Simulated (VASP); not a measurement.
# AsP in VASP: single point with HSE06

Aim: the single point of AsP with HSE06.

Program: VASP 6.6.1. These are calculated values, not measurements. Logs are shortened: lines on timing, memory, paths and dates and some standing lists are left out, and cuts for length are marked.

### 1 The cell of the first run

The cell holds a slab with vacuum, 4 atoms: a = 4.702 Å, b = 3.472 Å, c = 28.043 Å, α = 90.00°, β = 90.00°, γ = 90.00°.

### 2 Single point, HSE06

POSCAR

```
AsP
1.0
    4.7022520427      0.0000000000      0.0000000000
    0.0000000000      3.4716105722      0.0000000000
    0.0000000000      0.0000000000     28.0432856028
P As
2 2
Direct
    0.0697900940      0.0000000000      0.3764828787
    0.9302099060      0.0000000000      0.3010411557
    0.4050049769      0.5000000000      0.3804526481
    0.5949950231      0.5000000000      0.2970713863
```

INCAR.step1

```
SYSTEM = AsP
PREC = Accurate ; ENCUT = 400
EDIFF = 1E-5 ; ISMEAR = 0
SIGMA = 0.01 ; LREAL = .FALSE.
LASPH = .TRUE. ; NELM = 120
ALGO = Normal ; ISIF = 2
LWAVE = .TRUE. ; LDIPOL = .TRUE.
IDIPOL = 3 ; DIPOL = 0.5 0.5 0.339
NBANDS = 18 ; GGA = PE
GGA_COMPAT = .FALSE. ; NELMDL = -8
```

INCAR.step2

```
SYSTEM = AsP
PREC = Accurate ; ENCUT = 400
EDIFF = 1E-6 ; ISMEAR = 0
SIGMA = 0.01 ; LREAL = .FALSE.
LASPH = .TRUE. ; NELM = 120
ALGO = Normal ; ISIF = 2
LWAVE = .FALSE. ; LCHARG = .TRUE.
LDIPOL = .TRUE. ; IDIPOL = 3
DIPOL = 0.5 0.5 0.339 ; GGA = PE
LHFCALC = .TRUE. ; HFSCREEN = 0.2079
PRECFOCK = Normal ; LELF = .TRUE.
LVHAR = .TRUE. ; LVACPOTAV = .TRUE.
NBANDS = 18 ; ISTART = 1
GGA_COMPAT = .FALSE.
```

KPOINTS

```
regular mesh
0
G
  4 6 1
  0 0 0
```

Potentials or basis: VASP PAW PBE potentials, release 64 (P, As).

On the command line:

```
cat potpaw_PBE.64/P/POTCAR potpaw_PBE.64/As/POTCAR > POTCAR
cp INCAR.step1 INCAR
mpirun -np 1 vasp_std > vasp.out
cp INCAR.step2 INCAR
mpirun -np 1 vasp_std > vasp.out
```

OUTCAR:

```text
SYSTEM = AsP
   PREC = Accurate
   ENCUT = 400
   EDIFF = 1E-6
   ISMEAR = 0
   LREAL = .FALSE.
   LASPH = .TRUE.
   NELM = 120
   ISIF = 2
   GGA = PE
   LHFCALC = .TRUE.
   HFSCREEN = 0.2079
   PRECFOCK = Normal
   ISTART = 1

 ion  position               nearest neighbor table
   1  0.070  0.000  0.376-   2 2.22   3 2.35   3 2.35
   2  0.930  0.000  0.301-   1 2.22   4 2.35   4 2.35
   3  0.405  0.500  0.380-   1 2.35   1 2.35   4 2.50
   4  0.595  0.500  0.297-   2 2.35   2 2.35   3 2.50

  LATTYP: Found a simple orthorhombic cell.
 ALAT       =     3.4716105722
 B/A-ratio  =     1.3544871883
 C/A-ratio  =     8.0778892158

  Lattice vectors:

 A1 = (   0.0000000000,  -3.4716105722,   0.0000000000)
 A2 = (   4.7022520427,   0.0000000000,   0.0000000000)
 A3 = (   0.0000000000,   0.0000000000,  28.0432856028)

Analysis of symmetry for initial positions (statically):
=====================================================================
 Subroutine PRICEL returns:
 Original cell was already a primitive cell.

 Routine SETGRP: Setting up the symmetry group for a
 simple orthorhombic supercell.

 Subroutine GETGRP returns: Found  4 space group operations
 (whereof  2 operations were pure point group operations)
 out of a pool of  8 trial point group operations.

The static configuration has the point symmetry C_1h.
 The point group associated with its full space group is C_2h.

Analysis of symmetry for dynamics (positions and initial velocities):
=====================================================================
 Subroutine PRICEL returns:
 Original cell was already a primitive cell.

 Routine SETGRP: Setting up the symmetry group for a
 simple orthorhombic supercell.

 Subroutine GETGRP returns: Found  4 space group operations
 (whereof  2 operations were pure point group operations)
 out of a pool of  8 trial point group operations.

The dynamic configuration has the point symmetry C_1h.
 The point group associated with its full space group is C_2h.

 Subroutine INISYM returns: Found  4 space group operations
 (whereof  2 operations are pure point group operations),
 and found     1 'primitive' translations

----------------------------------------------------------------------------------------

                                     Primitive cell

  volume of cell :     457.7895
[... 93 lines left out ...]
   EMIN   =  10.00;   EMAX   =-10.00  energy-range for DOS
   EFERMI =   0.00;   METHOD = LEGACY
   ISMEAR =     0;   SIGMA  =   0.01  broadening in eV -4-tet -1-fermi 0-gaus
   EFERMI_NEDOS =   21; number of points for ismear=-14 and -15
   IALGO  =     38    algorithm
   IMIX   =      1    mixing-type and parameters
     AMIX     =   0.40;   BMIX     =  1.00
     AMIX_MAG =   1.60;   BMIX_MAG =  1.00
  volume/ion in A,a.u.               =     114.45       772.33
  Fermi-wavevector in a.u.,A,eV,Ry     =   0.576584  1.089587  4.523251  0.332450
  Thomas-Fermi vector in A             =   1.619144
   LORBIT       =      0    0 simple, 1 ext, 2 COOP (PROOUT), +10 PAW based schemes
   GGA     = PE    functional components
   LHFCALC =     T    Hartree Fock is set to
   PRECFOCK=normal    Normal, Fast or Accurate (Low or Medium for compatibility)
   ENCUT4O =  -1.0   cutoff for four orbital integrals eV
   NKREDX  =     1    reduce k-point grid by
   NKREDY  =     1    reduce k-point grid by
   NKREDZ  =     1    reduce k-point grid by
   AEXX    =    0.2500 exact exchange contribution
   HFSCREEN=    0.2079 screening length (either q_TF or 0.3 A-1)
   HFSCREENC=   0.2079 screening length for correlation (either q_TF or 0.3 A-1)
   ENCUTFOCK=  -1.0 apply spherical cutoff to Coloumb kernel
   IVDW    =     0    specifies the selected vdW correction
   LEPSILON=     F    determine dielectric tensor
   LRPA    =     F    only Hartree local field effects (RPA)
 non-spin polarized calculation
 Gauss-broadening in eV      SIGMA  =   0.01
  energy-cutoff  :      400.00
  volume of cell :      457.79
 maximum number of plane-waves:      8371
 NGX is ok and might be reduce to    32
  NGX = 24; NGY = 18; NGZ =144

 number of electron      20.0000002 magnetization

 dipolmoment           0.000000      0.000000     -0.000002 electrons x Angstroem

 Free energy of the ion-electron system (eV)
  ---------------------------------------------------
  ext. energy  EPLUGINS =         0.00000000
  ---------------------------------------------------
  free energy    TOTEN  =       -23.89212972 eV

  energy without entropy =      -23.89212972  energy(sigma->0) =      -23.89212972

 E-fermi :  -3.4311     XC(G=0):  -1.8222

 val. band max:       -3.5089078065   @ k =   0.0000   0.0000   0.0000
 cond. band min:      -1.8971613855   @ k =   0.0000   0.0000   0.0000
 fundamental gap:      1.6117464211
 Fermi energy:        -3.4311053137

 k-point     1 :       0.0000    0.0000    0.0000
  band No.  band energies     occupation
      1     -19.4655      2.00000
      2     -16.9058      2.00000
      3     -13.6022      2.00000
      4      -9.2179      2.00000
      5      -9.0123      2.00000
      6      -7.9704      2.00000
[... 229 lines left out ...]
      5      -8.5464      2.00000
      6      -8.4963      2.00000
[... 10 lines left out ...]
     17       3.6226      0.00000
     18       3.8933      0.00000

------------------------ aborting loop because EDIFF is reached ----------------------------------------

 vacuum level on the upper side and lower side of the slab       (xc-potential included)        -0.039        -0.045

  FORCE on cell =-STRESS in cart. coord.  units (eV):
  Direction    XX          YY          ZZ          XY          YZ          ZX
  --------------------------------------------------------------------------------------
  -------------------------------------------------------------------------------------
  Total       -0.5024262     -0.5163200     -0.6596593      0.0000000      0.0000000     -0.0317686
  in kB       -1.7583975     -1.8070233     -2.3086838      0.0000000      0.0000000     -0.1111841
  external PRESSURE =      -1.9580349 kB  Pullay stress =       0.0000000 kB

 VOLUME and BASIS-vectors are now :
 -----------------------------------------------------------------------------
  energy-cutoff  :      400.00
  volume of cell :      457.79
      direct lattice vectors                 reciprocal lattice vectors
     4.702252043  0.000000000  0.000000000     0.212664058  0.000000000  0.000000000
     0.000000000  3.471610572  0.000000000     0.000000000  0.288050742  0.000000000
     0.000000000  0.000000000 28.043285603     0.000000000  0.000000000  0.035659160

 POSITION                                       TOTAL-FORCE (eV/Angst)
 -----------------------------------------------------------------------------------
      0.32817      0.00000     10.55782        -0.019823      0.000000     -0.145226
      4.37408      0.00000      8.44218         0.019823      0.000000      0.145226
      1.90444      1.73581     10.66914         0.005342      0.000000     -0.131658
      2.79782      1.73581      8.33086        -0.005342      0.000000      0.131658
 -----------------------------------------------------------------------------------
    total drift:                                0.000004      0.000000      0.000004

  FREE ENERGIE OF THE ION-ELECTRON SYSTEM (eV)
  ---------------------------------------------------
  free  energy   TOTEN  =       -23.8921297165 eV

  energy  without entropy=      -23.8921297165  energy(sigma->0) =      -23.89212972

 vacuum level on the upper side and lower side of the slab         1.817         1.817
```

OUTCAR.step1:

```text
SYSTEM = AsP
   PREC = Accurate
   ENCUT = 400
   EDIFF = 1E-5
   ISMEAR = 0
   LREAL = .FALSE.
   LASPH = .TRUE.
[... 478 lines left out ...]
      1.90444      1.73581     10.66914         0.277635      0.000000      0.247989
      2.79782      1.73581      8.33086        -0.277635      0.000000     -0.247989
 -----------------------------------------------------------------------------------
    total drift:                                0.000000     -0.000000      0.000032

  FREE ENERGIE OF THE ION-ELECTRON SYSTEM (eV)
  ---------------------------------------------------
  free  energy   TOTEN  =       -19.8500809156 eV

  energy  without entropy=      -19.8500809156  energy(sigma->0) =      -19.85008092

 vacuum level on the upper side and lower side of the slab         1.809         1.809
```

OSZICAR.step1:

```text
N       E                     dE             d eps       ncg     rms          rms(c)
DAV:   1     0.127383610203E+03    0.12738E+03   -0.50513E+03   432   0.601E+02
DAV:   2    -0.248889844393E+01   -0.12987E+03   -0.12097E+03   632   0.129E+02
DAV:   3    -0.196498057768E+02   -0.17161E+02   -0.17072E+02   580   0.549E+01
[... 15 lines left out ...]
DAV:  19    -0.198499995431E+02   -0.31671E-04   -0.96727E-07   454   0.403E-03    0.206E-03
DAV:  20    -0.198500439514E+02   -0.44408E-04   -0.32820E-06   448   0.483E-03    0.192E-03
DAV:  21    -0.198500623909E+02   -0.18440E-04   -0.48726E-07   436   0.218E-03    0.116E-03
DAV:  22    -0.198500753770E+02   -0.12986E-04   -0.42275E-07   426   0.190E-03    0.458E-04
DAV:  23    -0.198500809156E+02   -0.55386E-05   -0.14431E-07   400   0.106E-03
   1 F= -.19850081E+02 E0= -.19850081E+02  d E =-.274570E-48
```

It took 17 min on 1 thread of Intel Xeon Platinum 8488C (Sapphire Rapids), shared host; peak memory 0.57 GiB.

What came out:

- Free energy: -23.8921 eV
- Largest force: 0.147 eV/Å
- Band gap on the k mesh: 1.61 eV
- Ionisation potential of the upper face: 5.33 eV

Forces in eV/Å, atoms in the order of the input:
```
P   -0.020  0.000 -0.145
P    0.020  0.000  0.145
As   0.005  0.000 -0.132
As  -0.005  0.000  0.132
```

Caveat: the PAW data sets were made with another functional, which shifts forces and pressure a little.
